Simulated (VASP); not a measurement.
# SnPb3O4 (P4mm) in VASP: relaxation of cell and atoms with PBE

Aim: the relaxation of cell and atoms of SnPb3O4 with PBE.

Everything below comes from runs of VASP 6.6.1. Logs are shortened: lines on timing, memory, paths and dates and some standing lists are left out, and cuts for length are marked.

### Step 1. The cell of the first run

The structure is tetragonal, space group P4mm (No. 99). The conventional cell has a = 5.661 Å, b = 5.661 Å, c = 5.372 Å, α = 90.00°, β = 90.00°, γ = 90.00°. Within 2.9 Å of Sn (site symmetry 4mm) lie 4 O at 2.23 Å. Pb (site symmetry 2mm) has 4 O at 2.36 Å within 3.1 Å. Within 3.1 Å of Pb (site symmetry 4mm) lie 4 O at 2.36 Å. O (site symmetry m) has 1 Sn at 2.23 Å and 3 Pb at 2.36 Å and 4 O at 2.78 to 2.88 Å within 2.9 Å.

### Step 2. Relaxation of cell and atoms, PBE

File INCAR:

```
PREC = Accurate
ENCUT = 600
EDIFF = 1E-6
ISMEAR = 0
SIGMA = 0.02
LREAL = F
LASPH = T
NELM = 80
ALGO = Normal
ISIF = 3
LWAVE = F
LCHARG = F
GGA = PE
IBRION = 2
NSW = 100
EDIFFG = -0.01
KPAR = 2
```

File KPOINTS:

```
Automatic mesh
0
Gamma
  6 6 6
```

File POSCAR:

```
SnPb3O4
1.0
    5.6614518487      0.0000000000      0.0000000000
    0.0000000000      5.6614518487      0.0000000000
    0.0000000000      0.0000000000      5.3719522660
Sn Pb O
1 3 4
Direct
    0.0000000000      0.0000000000      0.7985340538
    0.0000000000      0.5000000000      0.2255384354
    0.5000000000      0.0000000000      0.2255384354
    0.5000000000      0.5000000000      0.7720306486
    0.7546674876      0.7546674876      0.9945896067
    0.2453325124      0.2453325124      0.9945896067
    0.7546674876      0.2453325124      0.9945896067
    0.2453325124      0.7546674876      0.9945896067
```

Potentials or basis: VASP PAW PBE potentials, release 64 (Sn_d, Pb_d, O).

The run is started by

```sh
cat potpaw_PBE.64/Sn_d/POTCAR potpaw_PBE.64/Pb_d/POTCAR potpaw_PBE.64/O/POTCAR > POTCAR
mpirun -np 2 vasp_std > vasp.out
```

OUTCAR:

```text
PREC = Accurate
   ENCUT = 600
   EDIFF = 1E-6
   ISMEAR = 0
   LREAL = F
   LASPH = T
   NELM = 80
   ISIF = 3
   GGA = PE
   IBRION = 2
   NSW = 100
   EDIFFG = -0.01

 ion  position               nearest neighbor table
   1  0.000  0.000  0.799-   5 2.23   6 2.23   7 2.23   8 2.23   2 3.64   3 3.64   2 3.64   3 3.64

   2  0.000  0.500  0.226-   5 2.36   6 2.36   7 2.36   8 2.36   1 3.64   1 3.64   4 3.73   4 3.73
                             3 4.00   3 4.00   3 4.00   3 4.00   4 4.08   4 4.08
   3  0.500  0.000  0.226-   5 2.36   6 2.36   7 2.36   8 2.36   1 3.64   1 3.64   4 3.73   4 3.73
                             2 4.00   2 4.00   2 4.00   2 4.00   4 4.08   4 4.08
   4  0.500  0.500  0.772-   5 2.36   6 2.36   7 2.36   8 2.36   2 3.73   3 3.73   3 3.73   2 3.73
                             2 4.08   3 4.08   3 4.08   2 4.08
   5  0.755  0.755  0.995-   1 2.23   2 2.36   3 2.36   4 2.36
   6  0.245  0.245  0.995-   1 2.23   2 2.36   3 2.36   4 2.36
   7  0.755  0.245  0.995-   1 2.23   2 2.36   3 2.36   4 2.36
   8  0.245  0.755  0.995-   1 2.23   2 2.36   3 2.36   4 2.36

  LATTYP: Found a simple tetragonal cell.
 ALAT       =     5.6614518487
 C/A-ratio  =     0.9488647805

  Lattice vectors:

 A1 = (   5.6614518487,   0.0000000000,   0.0000000000)
 A2 = (   0.0000000000,   5.6614518487,   0.0000000000)
 A3 = (   0.0000000000,   0.0000000000,   5.3719522660)

Analysis of symmetry for initial positions (statically):
=====================================================================
 Subroutine PRICEL returns:
 Original cell was already a primitive cell.

 Routine SETGRP: Setting up the symmetry group for a
 simple tetragonal supercell.

 Subroutine GETGRP returns: Found  8 space group operations
 (whereof  8 operations were pure point group operations)
 out of a pool of 16 trial point group operations.

The static configuration has the point symmetry C_4v.

Analysis of symmetry for dynamics (positions and initial velocities):
=====================================================================
 Subroutine PRICEL returns:
 Original cell was already a primitive cell.

 Routine SETGRP: Setting up the symmetry group for a
 simple tetragonal supercell.

 Subroutine GETGRP returns: Found  8 space group operations
 (whereof  8 operations were pure point group operations)
 out of a pool of 16 trial point group operations.

The dynamic configuration has the point symmetry C_4v.

 Subroutine INISYM returns: Found  8 space group operations
 (whereof  8 operations are pure point group operations),
 and found     1 'primitive' translations

[... 120 lines left out ...]
   EFERMI =   0.00;   METHOD = LEGACY
   ISMEAR =     0;   SIGMA  =   0.02  broadening in eV -4-tet -1-fermi 0-gaus
   EFERMI_NEDOS =   21; number of points for ismear=-14 and -15
   IALGO  =     38    algorithm
   IMIX   =      4    mixing-type and parameters
     AMIX     =   0.40;   BMIX     =  1.00
     AMIX_MAG =   1.60;   BMIX_MAG =  1.00
  volume/ion in A,a.u.               =      21.52       145.24
  Fermi-wavevector in a.u.,A,eV,Ry     =   1.267970  2.396115 21.874731  1.607747
  Thomas-Fermi vector in A             =   2.401089
   LORBIT       =      0    0 simple, 1 ext, 2 COOP (PROOUT), +10 PAW based schemes
   GGA     = PE    functional components
   LHFCALC =     F    Hartree Fock is set to
   AEXX    =    0.0000 exact exchange contribution
   IVDW    =     0    specifies the selected vdW correction
   LEPSILON=     F    determine dielectric tensor
   LRPA    =     F    only Hartree local field effects (RPA)
 conjugate gradient relaxation of ions
 non-spin polarized calculation
 Gauss-broadening in eV      SIGMA  =   0.02
  energy-cutoff  :      600.00
  volume of cell :      172.18
 maximum number of plane-waves:      5785
 NGX is ok and might be reduce to    48

--------------------------------------- Ionic step        1  -------------------------------------------

 number of electron      79.9999988 magnetization

 Free energy of the ion-electron system (eV)
  ---------------------------------------------------
  ext. energy  EPLUGINS =         0.00000000
  ---------------------------------------------------
  free energy    TOTEN  =       -43.71303969 eV

  energy without entropy =      -43.71303969  energy(sigma->0) =      -43.71303969

------------------------ aborting loop because EDIFF is reached ----------------------------------------

  FORCE on cell =-STRESS in cart. coord.  units (eV):
  Direction    XX          YY          ZZ          XY          YZ          ZX
  --------------------------------------------------------------------------------------
  -------------------------------------------------------------------------------------
  Total        0.0854897      0.0854897      0.2916178      0.0000000      0.0000000      0.0000000
  in kB        0.7954938      0.7954938      2.7135440      0.0000000      0.0000000      0.0000000
  external PRESSURE =       1.4348439 kB  Pullay stress =       0.0000000 kB
[... 113 lines left out ...]
--------------------------------------- Ionic step        4  -------------------------------------------

 number of electron      79.9999988 magnetization

 Free energy of the ion-electron system (eV)
  ---------------------------------------------------
  ext. energy  EPLUGINS =         0.00000000
  ---------------------------------------------------
  free energy    TOTEN  =       -43.71367292 eV

  energy without entropy =      -43.71367292  energy(sigma->0) =      -43.71367292

 E-fermi :   4.7337     XC(G=0):  -9.3085

 val. band max:        4.5913990251   @ k =   0.0000   0.0000   0.0000
 cond. band min:       5.8460746879   @ k =   0.0000   0.0000   0.0000
 fundamental gap:      1.2546756629
 Fermi energy:         4.7337235187

 k-point     1 :       0.0000    0.0000    0.0000
  band No.  band energies     occupation
      1     -16.1019      2.00000
      2     -16.0412      2.00000
      3     -16.0412      2.00000
      4     -15.9545      2.00000
      5     -15.9350      2.00000
      6     -13.9094      2.00000
[... 1213 lines left out ...]
     47      10.3653      0.00000
     48      10.3670      0.00000

 [... further k-points ...]

------------------------ aborting loop because EDIFF is reached ----------------------------------------

  FORCE on cell =-STRESS in cart. coord.  units (eV):
  Direction    XX          YY          ZZ          XY          YZ          ZX
  --------------------------------------------------------------------------------------
  -------------------------------------------------------------------------------------
  Total       -0.0501212     -0.0501212      0.0375150      0.0000000      0.0000000      0.0000000
  in kB       -0.4658573     -0.4658573      0.3486877      0.0000000      0.0000000      0.0000000
  external PRESSURE =      -0.1943423 kB  Pullay stress =       0.0000000 kB
[... 23 lines left out ...]
  FREE ENERGIE OF THE ION-ELECTRON SYSTEM (eV)
  ---------------------------------------------------
  free  energy   TOTEN  =       -43.7136729159 eV

  energy  without entropy=      -43.7136729159  energy(sigma->0) =      -43.71367292

 reached required accuracy - stopping structural energy minimisation
```

CONTCAR:

```text
SnPb3O4
   1.00000000000000
     5.6599857544701937    0.0000000000000000    0.0000000000000000
     0.0000000000000000    5.6599857544701937   -0.0000000000000000
     0.0000000000000000    0.0000000000000000    5.3808178471055319
  Sn              Pb              O
     1     3     4
Direct
     0.0000000000000000    0.0000000000000000    0.7976061945672683
     1.0000000000000000    0.5000000000000000    0.2257389691124512
     0.5000000000000000    0.0000000000000000    0.2257389691124512
     0.5000000000000000    0.5000000000000000    0.7716974263726319
     0.7547010829936348    0.7547010829936348    0.9948046102088011
     0.2452989170063653    0.2452989170063653    0.9948046102088011
     0.7547010829936348    0.2452989170063653    0.9948046102088011
     0.2452989170063653    0.7547010829936348    0.9948046102088011

  0.00000000E+00  0.00000000E+00  0.00000000E+00
  0.00000000E+00  0.00000000E+00  0.00000000E+00
  0.00000000E+00  0.00000000E+00  0.00000000E+00
  0.00000000E+00  0.00000000E+00  0.00000000E+00
  0.00000000E+00  0.00000000E+00  0.00000000E+00
  0.00000000E+00  0.00000000E+00  0.00000000E+00
  0.00000000E+00  0.00000000E+00  0.00000000E+00
  0.00000000E+00  0.00000000E+00  0.00000000E+00
```

Run time: 7.1 min. Hardware: 2 MPI ranks of AMD EPYC 9R45 (Zen 5), shared host; peak memory 0.55 GiB.

Results:

```yaml
Free_energy: -43.7137 eV
Relaxed_volume: 21.55 Å³/atom
Relaxed_cell: a = 5.660 Å, b = 5.660 Å, c = 5.381 Å, α = 90.00°, β = 90.00°, γ = 90.00°
Space_group_after_relaxing_to_0.1_Å: P4mm (No. 99)
Energy_gained_by_relaxing: 0.1 meV/atom
Ionic_steps: 4
Pressure_after_relaxing: 0.0 GPa
Largest_force_after_relaxing: 0.008 eV/Å
Band_gap_on_the_k_mesh: 1.25 eV
```

Forces in eV/Å, atoms in the order of the input:
```
Sn   0.000  0.000 -0.002
Pb   0.000  0.000 -0.002
Pb   0.000  0.000 -0.002
Pb   0.000  0.000  0.008
O    0.002  0.002  0.000
O   -0.002 -0.002  0.000
O    0.002 -0.002  0.000
O   -0.002  0.002  0.000
```

The path:
```tsv
step	energy change (eV)	largest force (eV/Å)	pressure (GPa)	volume (Å³)
1	0.0000	0.0979	0.14	172.18
2	-0.0004	0.0330	-0.16	172.66
3	-0.0005	0.0207	-0.07	172.51
4	-0.0006	0.0077	-0.02	172.38
```

Final structure:
```yaml
crystal:
  lattice:
    - [5.65999, 0.00000, 0.00000]
    - [0.00000, 5.65999, 0.00000]
    - [0.00000, 0.00000, 5.38082]
  atoms:
    - { symbol: Sn, position: [0.00000, 0.00000, 0.79761] }
    - { symbol: Pb, position: [0.00000, 0.50000, 0.22574] }
    - { symbol: Pb, position: [0.50000, 0.00000, 0.22574] }
    - { symbol: Pb, position: [0.50000, 0.50000, 0.77170] }
    - { symbol: O, position: [0.75470, 0.75470, 0.99480] }
    - { symbol: O, position: [0.24530, 0.24530, 0.99480] }
    - { symbol: O, position: [0.75470, 0.24530, 0.99480] }
    - { symbol: O, position: [0.24530, 0.75470, 0.99480] }
```

Caveat: spin-orbit coupling is left out, which moves the levels of the heavy elements.
